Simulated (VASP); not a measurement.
Set up this calculation in VASP 6.6.1, as the native input.

| Quantity | Value |
| --- | --- |
| Task | single point |
| Functional | PBEsol |
| Dispersion | D3(BJ) |
| Potentials or basis | VASP PAW PBE potentials, release 64 (Te, Mo_sv) |
| Cutoff | 400 eV |
| k mesh | 12 × 12 × 1 |
| Occupations | gaussian, width 0.04 eV |
| Spin | no spin polarisation |
| Dipole correction | yes |
| Further INCAR settings | ALGO = Normal; EDIFF = 1e-06; NBANDS = 20; NELMDL = -8 |

The structure of Te2Mo lies in POSCAR:

```
Te2Mo
1.0
    3.5068483679      0.0000000000      0.0000000000
   -1.7534241840      3.0370197738      0.0000000000
    0.0000000000      0.0000000000     24.7000000000
Te Mo
2 1
Direct
    0.6666666667      0.3333333333      0.3093621583
    0.6666666667      0.3333333333      0.4543147716
    0.3333333333      0.6666666667      0.3818320340
```

The input as run:

INCAR

```
SYSTEM = Te2Mo
PREC = Accurate
ENCUT = 400
EDIFF = 1E-6
ISMEAR = 0
SIGMA = 0.04
LREAL = .FALSE.
LASPH = .TRUE.
NELM = 120
ALGO = Normal
ISIF = 2
LWAVE = .FALSE.
LCHARG = .FALSE.
LDIPOL = .TRUE.
IDIPOL = 3
DIPOL = 0.5 0.5 0.382
GGA = PS
IVDW = 12
NBANDS = 20
GGA_COMPAT = .FALSE.
NELMDL = -8
```

KPOINTS

```
Automatic mesh
0
G
  12 12 1
  0 0 0
```

Potentials or basis: VASP PAW PBE potentials, release 64 (Te, Mo_sv).

Run with:

```console
$ cat potpaw_PBE.64/Te/POTCAR potpaw_PBE.64/Mo_sv/POTCAR > POTCAR
$ mpirun -np 1 vasp_std > vasp.out
```

It gave:

The largest force is 0.052 eV/Å, the band gap on the k mesh is 1.15 eV and the dispersion energy per atom is -0.348 eV.

Caveat: the PAW data sets were made with another functional, which shifts forces and pressure a little; spin-orbit coupling is left out, which moves the levels of the heavy elements.

It took 2.1 min on 1 thread of Intel Xeon 8481C, with other jobs on the host, peak memory 0.31 GiB.
